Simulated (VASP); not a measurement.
The system is PC.

```
CELL_PARAMETERS angstrom
-1.69598 1.69598 2.66243
1.69598 -1.69598 2.66243
1.69598 1.69598 -2.66243
ATOMIC_POSITIONS crystal
P 0.00000 0.00000 0.00000
C 0.41400 0.41400 0.00000
```

The cell was generated, and may not be a known phase.

| Property | Result |
| --- | --- |
| Program | VASP 6.6.1 |
| Task | relaxation of cell and atoms |
| Functional | PBE |
| Potentials or basis | VASP PAW PBE potentials, release 64 (P, C) |
| Cutoff | 600 eV |
| k mesh | 8 × 8 × 8 |
| Occupations | gaussian, width 0.2 eV |
| Spin | no spin polarisation |

At the start: pressure -32.5 GPa; volume 15.32 Å³/atom.

Task: Where does the relaxation end?

Result: Over 6 steps the energy falls by 997.0 meV/atom and the volume is 9.39 Å³/atom (-38.7 %); space group I4mm (No. 107, to 0.1 Å) before and after.

The path:
| step | energy change (eV) | largest force (eV/Å) | pressure (GPa) | volume (Å³) |
| --- | --- | --- | --- | --- |
| 1 | 0.0000 | 1.4808 | -32.49 | 30.63 |
| 2 | -1.9280 | 1.6034 | 3.66 | 18.82 |
| 3 | -1.9399 | 1.2201 | -2.97 | 19.41 |
| 4 | -1.9611 | 0.5702 | 3.82 | 18.39 |
| 5 | -1.9903 | 0.1253 | -0.18 | 18.84 |
| 6 | -1.9940 | 0.0063 | 0.16 | 18.77 |

Final structure:
```
P C
1.0
    -1.43173    1.43173    2.28979
     1.43173   -1.43173    2.28979
     1.43173    1.43173   -2.28979
P C
1 1
Cartesian
  1.4317 1.4317 -2.2698
  0.0000 0.0000 1.8760
```

Caveat: the volume moved by over 15 % at a fixed basis, so the end points are rough; this functional lacks dispersion, which holds the molecules together, so the pressure and a relaxed volume are unreliable; an odd number of electrons without spin polarisation forces a metal; a magnetic or distorted state may lie lower.

Run time: the PBE cell relaxation behind this (2 atoms in its input) needed 74 s of wall time on one MPI rank of Intel Xeon 8481C. Command: `mpirun -np 1 vasp_std > vasp.out`. The host was shared with other jobs, which can slow a run.
